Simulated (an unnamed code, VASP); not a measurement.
# Nb3Sn in VASP and in the unnamed code

```xyz
4
Lattice="-2.0225 2.0225 4.5177 2.0225 -2.0225 4.5177 2.0225 2.0225 -4.5177" Properties=species:S:1:pos:R:3 pbc="T T T"
Nb    0.0000    0.0000    4.5177
Nb    2.0225    0.0000    2.2589
Nb    0.0000    2.0225    2.2589
Sn    0.0000    0.0000    0.0000
```

Alike in both runs: task single point; functional PBE; k mesh 6 × 6 × 6; occupations gaussian, width 0.1 eV; no spin polarisation.

|  | VASP | unnamed code |
| --- | --- | --- |
| version | VASP 6.6.1 | unnamed code |
| potentials or method | VASP PAW PBE potentials, release 64 (Nb_sv, Sn_d) | scalar-relativistic, plane waves, PAW |
| plane-wave cutoff (eV) | 520 | 420 |
| valence electrons in the cell | 53 | 53 |

VASP gave:

* gap on the k mesh at the Fermi level (eV): none
* pressure (GPa): 4.6
* traceless stress, the component that is largest in VASP (GPa): 1.31

Question: Estimate the unnamed code's values.

Answer: gap on the k mesh at the Fermi level (eV): none; pressure (GPa): 4.9; traceless stress, the component that is largest in VASP (GPa): 1.34.

A gap of «none» marks a metal or a gap that the smearing closes. The functional is the same, so the differences come from potentials, cutoffs and numerics.

The k mesh is coarse, so the values compare programs but aren't converged.

How long it took:

- unnamed code: 2.7 s of wall time on 1 thread of an Intel Xeon Platinum 8488C (Sapphire Rapids), started by `dft run input.yaml --threads 1 --pin off --max-ram 2560MiB --backend cpu --events-out ev --progress --plain --runs-dir out`.

Each run was timed once on a host shared with other jobs, which can slow it. A run may also have computed things that aren't shown. The unnamed code was a development build. These times show the scale of the cost.
